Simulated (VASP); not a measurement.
Here is a VASP 6.6.1 calculation.

File POSCAR:

```
LiH
1.0
   -0.0597893975      2.0029948923      2.0029948923
    2.0029948923     -0.0597893975      2.0029948923
    1.9432054948      1.9432054948      0.0000000000
Li H
1 1
Direct
    0.0000000000      0.0000000000      0.0000000000
    0.5000000000      0.5000000000      0.5000000000
```

Contents of INCAR.step1:

```
PREC = Accurate
ENCUT = 830
ISMEAR = 0
SIGMA = 0.01
LREAL = F
LASPH = T
NELM = 120
NBANDS = 9
GGA = PE
ALGO = Normal
EDIFF = 1E-5
LWAVE = T
LCHARG = F
GGA_COMPAT = F
```

File INCAR.step2:

```
PREC = Accurate
ENCUT = 830
EDIFF = 1E-6
ISMEAR = 0
SIGMA = 0.01
LREAL = F
LASPH = T
NELM = 120
ALGO = Normal
ISIF = 2
LWAVE = F
LCHARG = F
METAGGA = R2SCAN
LMIXTAU = T
NBANDS = 9
ISTART = 1
GGA_COMPAT = F
```

The input KPOINTS:

```
Automatic mesh
0
Gamma
  10 10 10
```

Potentials or basis: VASP PAW PBE potentials, release 64 (Li_sv, H).

Run with:

```sh
$ cat potpaw_PBE.64/Li_sv/POTCAR potpaw_PBE.64/H/POTCAR > POTCAR
$ cp INCAR.step1 INCAR
$ mpirun -np 1 vasp_std > vasp.out
$ cp INCAR.step2 INCAR
$ mpirun -np 1 vasp_std > vasp.out
```

Problem. What does it give for the pressure?

Solution. -0.1 GPa.

Problem. What does it give for the band gap on the k mesh?

Solution. 3.55 eV (least direct gap 3.57 eV).

Stress tensor (GPa, compression positive):
```
-0.04  3.01  0.00
 3.01 -0.04  0.00
 0.00  0.00 -0.34
```

Caveat: the cell differs from its parent crystal (shear xy strain -6.0%); the PAW data sets were made with another functional, which shifts forces and pressure a little. A k mesh can miss the band edges.

Cost: the r2SCAN single point behind this (2 atoms in its input) took 4.9 min of wall time on one MPI rank of Intel Xeon 8259CL. The host was shared, so the time is rough.
